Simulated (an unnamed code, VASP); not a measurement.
## MnS: VASP beside the unnamed code

```
CELL_PARAMETERS angstrom
0.00000 2.79500 2.79500
2.79500 0.00000 2.79500
2.79500 2.79500 0.00000
ATOMIC_POSITIONS crystal
Mn 0.00000 0.00000 0.00000
S 0.75000 0.75000 0.75000
```

Alike in both runs: task single point; functional PBEsol; k mesh 6 × 6 × 6; occupations fermi-dirac, width 0.1 eV; collinear spin; Hubbard terms Mn d U = 3.9 eV.

|  | VASP | unnamed code |
| --- | --- | --- |
| version | VASP 6.6.1 | unnamed code |
| potentials or method | VASP PAW PBE potentials, release 64 (Mn_pv, S) | PAW, plane waves, scalar-relativistic |
| plane-wave cutoff (eV) | 500 | 420 |
| valence electrons in the cell | 19 | 21 |

```tsv
	VASP	unnamed code	unnamed code less VASP
pressure (GPa)	2.7	2.7	0.00
net moment per atom (μB)	2.50	2.50	0.000
size of the moment on the site where the two differ most (μB)	4.56	4.33	-0.227
```

VASP's potentials were made for PBE, not for PBEsol. Site moments also hang on the region over which each program counts them. The programs project onto different local orbitals, so the same U acts differently, and such runs can settle in different states. VASP's potentials hold 19 valence electrons a cell and the unnamed code's 21, so a difference there can come from the potentials and not from the codes.
